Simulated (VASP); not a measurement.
# Ta3B2N (P6/mmm) in VASP: relaxation of cell and atoms with PBE

Aim: the relaxation of cell and atoms of Ta3B2N with PBE.

Program: VASP 6.6.1. These are calculated values, not measurements. Logs are shortened: lines on timing, memory, paths and dates and some standing lists are left out, and cuts for length are marked.

## Step 1: The cell of the first run

Symmetry: P6/mmm, No. 191, hexagonal system. Conventional cell: a = 5.729 Å, b = 5.729 Å, c = 3.141 Å, α = 90.00°, β = 90.00°, γ = 120.00°. Within 3.0 Å of Ta (site symmetry mmm) lie 4 B at 2.28 Å and 4 Ta at 2.86 Å. B (site symmetry -6m2) has 6 Ta at 2.28 Å within 3.0 Å. Within 4.1 Å of N (site symmetry 6/mmm) lie 2 N at 3.14 Å and 12 Ta at 3.27 Å and 6 B at 3.31 Å.

The cell was generated, and may not be a known phase.

## Step 2: Relaxation of cell and atoms, PBE

INCAR reads:

```
SYSTEM = Ta3B2N
PREC     = Accurate       ! precision mode
ENCUT    = 600            ! plane-wave cutoff, eV
EDIFF    = 1E-7           ! SCF threshold, eV
ISMEAR   = 0              ! smearing method
SIGMA    = 0.1            ! smearing width, eV
LREAL    = .FALSE.        ! projectors in reciprocal space
LASPH    = .TRUE.         ! aspherical terms in the spheres
NELM     = 60             ! most SCF steps
ALGO     = Normal         ! electronic algorithm
ISIF     = 3              ! what is computed and relaxed
LWAVE    = .FALSE.        ! write WAVECAR
LCHARG   = .FALSE.        ! write CHGCAR
GGA      = PE             ! functional
IBRION   = 2              ! ionic algorithm
NSW      = 100            ! ionic steps
EDIFFG   = -0.01          ! ionic threshold
```

KPOINTS reads:

```
regular mesh
0
G
  12 12 12
  0 0 0
```

POSCAR reads:

```
Ta3B2N
1.0
    5.7294914270      0.0000000000      0.0000000000
   -2.8647457135      4.9618851266      0.0000000000
    0.0000000000      0.0000000000      3.1408956691
Ta B N
3 2 1
Direct
    0.5000000000      0.0000000000      0.5000000000
    0.0000000000      0.5000000000      0.5000000000
    0.5000000000      0.5000000000      0.5000000000
    0.6666666667      0.3333333333      0.0000000000
    0.3333333333      0.6666666667      0.0000000000
    0.0000000000      0.0000000000      0.0000000000
```

Potentials or basis: VASP PAW PBE potentials, release 64 (Ta_pv, B, N).

Run with:

```sh
cat potpaw_PBE.64/Ta_pv/POTCAR potpaw_PBE.64/B/POTCAR potpaw_PBE.64/N/POTCAR > POTCAR
mpirun -np 1 vasp_std > vasp.out
```

OUTCAR:

```text
SYSTEM = Ta3B2N
   PREC = Accurate
   ENCUT = 600
   EDIFF = 1E-7
   ISMEAR = 0
   LREAL = .FALSE.
   LASPH = .TRUE.
   NELM = 60
   ISIF = 3
   GGA = PE
   IBRION = 2
   NSW = 100
   EDIFFG = -0.01

 ion  position               nearest neighbor table
   1  0.500  0.000  0.500-   4 2.28   5 2.28   4 2.28   5 2.28   2 2.86   3 2.86   3 2.86   2 2.86

   2  0.000  0.500  0.500-   4 2.28   5 2.28   4 2.28   5 2.28   3 2.86   3 2.86   1 2.86   1 2.86

   3  0.500  0.500  0.500-   4 2.28   5 2.28   4 2.28   5 2.28   2 2.86   2 2.86   1 2.86   1 2.86

   4  0.667  0.333  0.000-   2 2.28   2 2.28   1 2.28   1 2.28   3 2.28   3 2.28
   5  0.333  0.667  0.000-   2 2.28   2 2.28   1 2.28   1 2.28   3 2.28   3 2.28
   6  0.000  0.000  0.000-

  LATTYP: Found a hexagonal cell.
 ALAT       =     5.7294914270
 C/A-ratio  =     0.5481979874

  Lattice vectors:

 A1 = (   5.7294914270,   0.0000000000,   0.0000000000)
 A2 = (  -2.8647457135,   4.9618851266,   0.0000000000)
 A3 = (   0.0000000000,   0.0000000000,   3.1408956691)

Analysis of symmetry for initial positions (statically):
=====================================================================
 Subroutine PRICEL returns:
 Original cell was already a primitive cell.

 Routine SETGRP: Setting up the symmetry group for a
 hexagonal supercell.

 Subroutine GETGRP returns: Found 24 space group operations
 (whereof 24 operations were pure point group operations)
 out of a pool of 24 trial point group operations.

The static configuration has the point symmetry D_6h.

Analysis of symmetry for dynamics (positions and initial velocities):
=====================================================================
 Subroutine PRICEL returns:
 Original cell was already a primitive cell.

 Routine SETGRP: Setting up the symmetry group for a
 hexagonal supercell.

 Subroutine GETGRP returns: Found 24 space group operations
 (whereof 24 operations were pure point group operations)
 out of a pool of 24 trial point group operations.

The dynamic configuration has the point symmetry D_6h.

 Subroutine INISYM returns: Found 24 space group operations
 (whereof 24 operations are pure point group operations),
 and found     1 'primitive' translations

----------------------------------------------------------------------------------------

                                     Primitive cell

  volume of cell :      89.2928

  direct lattice vectors                    reciprocal lattice vectors
     5.729491427  0.000000000  0.000000000     0.174535561  0.100768153  0.000000000
    -2.864745714  4.961885127  0.000000000     0.000000000  0.201536306  0.000000000
     0.000000000  0.000000000  3.140895669     0.000000000  0.000000000  0.318380521

  length of vectors
     5.729491427  5.729491427  3.140895669     0.201536306  0.201536306  0.318380521

  position of ions in fractional coordinates (direct lattice)
     0.500000000  0.000000000  0.500000000
     0.000000000  0.500000000  0.500000000
     0.500000000  0.500000000  0.500000000
     0.666666667  0.333333333  0.000000000
     0.333333333  0.666666667  0.000000000
     0.000000000  0.000000000  0.000000000

  ion indices of the primitive-cell ions
   primitive index   ion index
                 1           1
                 2           2
                 3           3
                 4           4
                 5           5
                 6           6

----------------------------------------------------------------------------------------

 KPOINTS: regular mesh

Automatic generation of k-mesh.
 Grid dimensions read from file:
 generate k-points for:   12   12   12

 Generating k-lattice:

  Cartesian coordinates                     Fractional coordinates (reciprocal lattice)
     0.014544630  0.008397346  0.000000000     0.083333333 -0.000000000  0.000000000
     0.000000000  0.016794692  0.000000000     0.000000000  0.083333333  0.000000000
     0.000000000  0.000000000  0.026531710     0.000000000  0.000000000  0.083333333

  Length of vectors
     0.016794692  0.016794692  0.026531710

  Shift w.r.t. Gamma in fractional coordinates (k-lattice)
     0.000000000  0.000000000  0.000000000

 Subroutine IBZKPT returns following result:
 ===========================================

 Found    133 irreducible k-points:

 Following reciprocal coordinates:
            Coordinates               Weight
  0.000000  0.000000  0.000000      1.000000
  0.083333  0.000000  0.000000      6.000000
  0.166667  0.000000  0.000000      6.000000
  0.250000 -0.000000  0.000000      6.000000
  0.333333 -0.000000  0.000000      6.000000
  0.416667  0.000000  0.000000      6.000000
[... 16 lines left out ...]
  0.250000 -0.000000  0.083333     12.000000
  0.333333 -0.000000  0.083333     12.000000
 [... further k-points ...]
   k-points           NKPTS =    133   k-points in BZ     NKDIM =    133   number of bands    NBANDS=     26
   number of dos      NEDOS =    301   number of ions     NIONS =      6
   total plane-waves  NPLWV =  64512
   dimension x,y,z NGX =    48 NGY =   48 NGZ =   28
   dimension x,y,z NGXF=    96 NGYF=   96 NGZF=   56
   ions per type =               3   2   1
   NGX,Y,Z   is equivalent  to a cutoff of  13.93, 13.93, 14.82 a.u.
   NGXF,Y,Z  is equivalent  to a cutoff of  27.86, 27.86, 29.64 a.u.
 SYSTEM =  Ta3B2N
   PREC   = accura    normal or accurate (medium, high low for compatibility)
   ISTART =      0    job   : 0-new  1-cont  2-samecut
   ICHARG =      2    charge: 1-file 2-atom 10-const
   ISPIN  =      1    spin polarized calculation?
   LNONCOLLINEAR =      F non collinear calculations
   LSORBIT =      F    spin-orbit coupling
   LASPH  =      T    aspherical Exc in radial PAW
   ENCUT  =  600.0 eV  44.10 Ry    6.64 a.u.  11.44 11.44  6.27*2*pi/ulx,y,z
   NELM   =     60;   NELMIN=  2; NELMDL= -5     # of ELM steps
   EDIFF  = 0.1E-06   stopping-criterion for ELM
   LREAL  =      F    real-space projection
   EDIFFG = -.1E-01   stopping-criterion for IOM
   NSW    =    100    number of steps for IOM
   IBRION =      2    ionic relax: 0-MD 1-quasi-New 2-CG
   NFREE  =      1    steps in history (QN), initial steepest desc. (CG)
   ISIF   =      3    stress and relaxation
   ISYM   =      2    0-nonsym 1-usesym 2-fastsym
   POTIM  = 0.5000    time-step for ionic-motion
   TEBEG  =    0.0;   TEEND  =   0.0 temperature during run
   PSTRESS=    0.0 pullay stress
   NELECT =      44.0000    total number of electrons
   NUPDOWN=      -1.0000    fix difference up-down
   EMIN   =  10.00;   EMAX   =-10.00  energy-range for DOS
   EFERMI =   0.00;   METHOD = LEGACY
   ISMEAR =     0;   SIGMA  =   0.10  broadening in eV -4-tet -1-fermi 0-gaus
   EFERMI_NEDOS =   21; number of points for ismear=-14 and -15
   IALGO  =     38    algorithm
   IMIX   =      4    mixing-type and parameters
     AMIX     =   0.40;   BMIX     =  1.00
     AMIX_MAG =   1.60;   BMIX_MAG =  1.00
  volume/ion in A,a.u.               =      14.88       100.43
  Fermi-wavevector in a.u.,A,eV,Ry     =   1.293065  2.443538 22.749167  1.672017
  Thomas-Fermi vector in A             =   2.424734
   LORBIT       =      0    0 simple, 1 ext, 2 COOP (PROOUT), +10 PAW based schemes
   GGA     = PE    functional components
   LHFCALC =     F    Hartree Fock is set to
   AEXX    =    0.0000 exact exchange contribution
   IVDW    =     0    specifies the selected vdW correction
   LEPSILON=     F    determine dielectric tensor
   LRPA    =     F    only Hartree local field effects (RPA)
 conjugate gradient relaxation of ions
 non-spin polarized calculation
 Gauss-broadening in eV      SIGMA  =   0.10
  energy-cutoff  :      600.00
  volume of cell :       89.29
 maximum number of plane-waves:      3018
 NGX is ok and might be reduce to    48

--------------------------------------- Ionic step        1  -------------------------------------------

 number of electron      43.9999994 magnetization

 Free energy of the ion-electron system (eV)
  ---------------------------------------------------
  ext. energy  EPLUGINS =         0.00000000
  ---------------------------------------------------
  free energy    TOTEN  =       -51.53037129 eV

  energy without entropy =      -51.51113949  energy(sigma->0) =      -51.52075539

------------------------ aborting loop because EDIFF is reached ----------------------------------------

  FORCE on cell =-STRESS in cart. coord.  units (eV):
  Direction    XX          YY          ZZ          XY          YZ          ZX
  --------------------------------------------------------------------------------------
  -------------------------------------------------------------------------------------
  Total        0.1739470      0.1739470     -0.1307323      0.0000000      0.0000000      0.0000000
  in kB        3.1211250      3.1211250     -2.3457252      0.0000000      0.0000000      0.0000000
  external PRESSURE =       1.2988416 kB  Pullay stress =       0.0000000 kB
[... 145 lines left out ...]
  energy  without entropy=      -51.5113518214  energy(sigma->0) =      -51.52099066

--------------------------------------- Ionic step        5  -------------------------------------------

 number of electron      43.9999995 magnetization

 Free energy of the ion-electron system (eV)
  ---------------------------------------------------
  ext. energy  EPLUGINS =         0.00000000
  ---------------------------------------------------
  free energy    TOTEN  =       -51.53064488 eV

  energy without entropy =      -51.51136936  energy(sigma->0) =      -51.52100712

 E-fermi :   4.1523     XC(G=0): -11.4204

 val. band max:        4.1487172868   @ k =   0.3333   0.1667   0.5000
 cond. band min:       4.1580825067   @ k =   0.1667   0.0000   0.4167
 fundamental gap:      0.0093652199
 Fermi energy:         4.1522650337

 k-point     1 :       0.0000    0.0000    0.0000
  band No.  band energies     occupation
      1     -30.6657      2.00000
      2     -30.5536      2.00000
      3     -30.5536      2.00000
      4     -30.0982      2.00000
      5     -30.0288      2.00000
      6     -29.8914      2.00000
[... 685 lines left out ...]
     25       5.7260      0.00000
     26       6.2110      0.00000

 [... further k-points ...]

------------------------ aborting loop because EDIFF is reached ----------------------------------------

  FORCE on cell =-STRESS in cart. coord.  units (eV):
  Direction    XX          YY          ZZ          XY          YZ          ZX
  --------------------------------------------------------------------------------------
  -------------------------------------------------------------------------------------
  Total        0.0035363      0.0035363      0.0059432      0.0000000     -0.0000000      0.0000000
  in kB        0.0633901      0.0633901      0.1065334      0.0000000     -0.0000000      0.0000000
  external PRESSURE =       0.0777712 kB  Pullay stress =       0.0000000 kB
[... 21 lines left out ...]
  FREE ENERGIE OF THE ION-ELECTRON SYSTEM (eV)
  ---------------------------------------------------
  free  energy   TOTEN  =       -51.5306448789 eV

  energy  without entropy=      -51.5113693648  energy(sigma->0) =      -51.52100712

 reached required accuracy - stopping structural energy minimisation
```

Run time: 45 min. Hardware: 1 thread of AMD EPYC 7R43 (Zen 3), shared host; peak memory 0.46 GiB.

Results:

* Free energy: -51.5306 eV
* Relaxed volume: 14.90 Å³/atom
* Relaxed cell: a = 5.736 Å, b = 5.736 Å, c = 3.137 Å, α = 90.00°, β = 90.00°, γ = 120.00°
* Space group after relaxing (to 0.1 Å): P6/mmm (No. 191)
* Energy gained by relaxing: 0.0 meV/atom
* Ionic steps: 5
* Pressure after relaxing: 0.0 GPa
* Band gap on the k mesh: zero (bands 22 and 23 overlap by 0.96 eV)

The path:
| step | energy change (eV) | largest force (eV/Å) | pressure (GPa) | volume (Å³) |
| --- | --- | --- | --- | --- |
| 1 | 0.0000 | 0.0000 | 0.13 | 89.29 |
| 2 | -0.0002 | 0.0000 | -0.12 | 89.45 |
| 3 | -0.0003 | 0.0000 | -0.08 | 89.42 |
| 4 | -0.0003 | 0.0000 | 0.09 | 89.34 |
| 5 | -0.0003 | 0.0000 | 0.01 | 89.38 |

Final structure:
```cif
data_structure
_symmetry_space_group_name_H-M 'P 1'
_symmetry_Int_Tables_number 1
_cell_length_a 5.7359
_cell_length_b 5.7359
_cell_length_c 3.1370
_cell_angle_alpha 90.000
_cell_angle_beta 90.000
_cell_angle_gamma 120.000
_cell_volume 89.38
loop_
_atom_site_label
_atom_site_type_symbol
_atom_site_fract_x
_atom_site_fract_y
_atom_site_fract_z
_atom_site_occupancy
Ta1 Ta 0.50000 0.00000 0.50000 1
Ta2 Ta 0.00000 0.50000 0.50000 1
Ta3 Ta 0.50000 0.50000 0.50000 1
B1 B 0.66667 0.33333 0.00000 1
B2 B 0.33333 0.66667 0.00000 1
N1 N 0.00000 0.00000 0.00000 1
```

Caveat: spin-orbit coupling is left out, which moves the levels of the heavy elements.
